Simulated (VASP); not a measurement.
A run of VASP 6.6.1 is set up as follows.

INCAR

```
PREC = Accurate
ENCUT = 520
EDIFF = 1E-6
ISMEAR = -1
SIGMA = 0.05
LREAL = Auto
LASPH = True
NELM = 100
ALGO = Normal
ISIF = 2
LWAVE = False
LCHARG = False
GGA = PS
NBANDS = 438
ISYM = 0
LUSENCCL = False
```

The input KPOINTS:

```
Automatic mesh
0
Gamma
  1 1 1
  0.25 0.25 0.25
```

The input POSCAR:

```
SrCl2
1.0
   13.8162160000      0.0000000000      0.0000000000
    0.0000000000     13.8162160000      0.0000000000
    0.0000000000      0.0000000000     13.8162160000
Cl Sr
64 32
Direct
    0.3750000000      0.1250000000      0.1250000000
    0.3750000000      0.1250000000      0.6250000000
    0.3750000000      0.6250000000      0.1250000000
    0.3750000000      0.6250000000      0.6250000000
    0.8750000000      0.1250000000      0.1250000000
    0.8750000000      0.1250000000      0.6250000000
    0.8750000000      0.6250000000      0.1250000000
    0.8750000000      0.6250000000      0.6250000000
    0.1250000000      0.3750000000      0.1250000000
    0.1250000000      0.3750000000      0.6250000000
    0.1250000000      0.8750000000      0.1250000000
    0.1250000000      0.8750000000      0.6250000000
    0.6250000000      0.3750000000      0.1250000000
    0.6250000000      0.3750000000      0.6250000000
    0.6250000000      0.8750000000      0.1250000000
    0.6250000000      0.8750000000      0.6250000000
    0.1250000000      0.1250000000      0.3750000000
    0.1250000000      0.1250000000      0.8750000000
    0.1250000000      0.6250000000      0.3750000000
    0.1250000000      0.6250000000      0.8750000000
    0.6250000000      0.1250000000      0.3750000000
    0.6250000000      0.1250000000      0.8750000000
    0.6250000000      0.6250000000      0.3750000000
    0.6250000000      0.6250000000      0.8750000000
    0.1250000000      0.1250000000      0.1250000000
    0.1250000000      0.1250000000      0.6250000000
    0.1250000000      0.6250000000      0.1250000000
    0.1250000000      0.6250000000      0.6250000000
    0.6250000000      0.1250000000      0.1250000000
    0.6250000000      0.1250000000      0.6250000000
    0.6250000000      0.6250000000      0.1250000000
    0.6250000000      0.6250000000      0.6250000000
    0.3750000000      0.3750000000      0.3750000000
    0.3750000000      0.3750000000      0.8750000000
    0.3750000000      0.8750000000      0.3750000000
    0.3750000000      0.8750000000      0.8750000000
    0.8750000000      0.3750000000      0.3750000000
    0.8750000000      0.3750000000      0.8750000000
    0.8750000000      0.8750000000      0.3750000000
    0.8750000000      0.8750000000      0.8750000000
    0.3750000000      0.3750000000      0.1250000000
    0.3750000000      0.3750000000      0.6250000000
    0.3750000000      0.8750000000      0.1250000000
    0.3750000000      0.8750000000      0.6250000000
    0.8750000000      0.3750000000      0.1250000000
    0.8750000000      0.3750000000      0.6250000000
    0.8750000000      0.8750000000      0.1250000000
    0.8750000000      0.8750000000      0.6250000000
    0.3750000000      0.1250000000      0.3750000000
    0.3750000000      0.1250000000      0.8750000000
    0.3750000000      0.6250000000      0.3750000000
    0.3750000000      0.6250000000      0.8750000000
    0.8750000000      0.1250000000      0.3750000000
    0.8750000000      0.1250000000      0.8750000000
    0.8750000000      0.6250000000      0.3750000000
    0.8750000000      0.6250000000      0.8750000000
    0.1250000000      0.3750000000      0.3750000000
    0.1250000000      0.3750000000      0.8750000000
    0.1250000000      0.8750000000      0.3750000000
    0.1250000000      0.8750000000      0.8750000000
    0.6250000000      0.3750000000      0.3750000000
    0.6250000000      0.3750000000      0.8750000000
    0.6250000000      0.8750000000      0.3750000000
    0.6250000000      0.8750000000      0.8750000000
    0.0000000000      0.0000000000      0.0000000000
    0.0000000000      0.0000000000      0.5000000000
    0.0000000000      0.5000000000      0.0000000000
    0.0000000000      0.5000000000      0.5000000000
    0.5000000000      0.0000000000      0.0000000000
    0.5000000000      0.0000000000      0.5000000000
    0.5000000000      0.5000000000      0.0000000000
    0.5000000000      0.5000000000      0.5000000000
    0.2500000000      0.2500000000      0.0000000000
    0.2500000000      0.2500000000      0.5000000000
    0.2500000000      0.7500000000      0.0000000000
    0.2500000000      0.7500000000      0.5000000000
    0.7500000000      0.2500000000      0.0000000000
    0.7500000000      0.2500000000      0.5000000000
    0.7500000000      0.7500000000      0.0000000000
    0.7500000000      0.7500000000      0.5000000000
    0.2500000000      0.0000000000      0.2500000000
    0.2500000000      0.0000000000      0.7500000000
    0.2500000000      0.5000000000      0.2500000000
    0.2500000000      0.5000000000      0.7500000000
    0.7500000000      0.0000000000      0.2500000000
    0.7500000000      0.0000000000      0.7500000000
    0.7500000000      0.5000000000      0.2500000000
    0.7500000000      0.5000000000      0.7500000000
    0.0000000000      0.2500000000      0.2500000000
    0.0000000000      0.2500000000      0.7500000000
    0.0000000000      0.7500000000      0.2500000000
    0.0000000000      0.7500000000      0.7500000000
    0.5000000000      0.2500000000      0.2500000000
    0.5000000000      0.2500000000      0.7500000000
    0.5000000000      0.7500000000      0.2500000000
    0.5000000000      0.7500000000      0.7500000000
```

Potentials or basis: VASP PAW PBE potentials, release 64 (Cl, Sr_sv).

The run is started by

```sh
$ cat potpaw_PBE.64/Cl/POTCAR potpaw_PBE.64/Sr_sv/POTCAR > POTCAR
$ mpirun -np 1 vasp_std > vasp.out
```

(1) What does it give for the band gap on the k mesh?

(2) Predict the pressure.

## Answers

(1) 5.68 eV.

(2) 0.1 GPa.

Caveat: the PAW data sets were made with another functional, which shifts forces and pressure a little; a shifted mesh leaves out Γ, where band edges can lie.

Timing: the PBEsol single point behind this (96 atoms in its input) took 7 min of wall time on one NVIDIA H100 GPU, with one MPI rank of AMD EPYC 7R13 (Zen 3). The host and GPU were shared, so the time is rough.
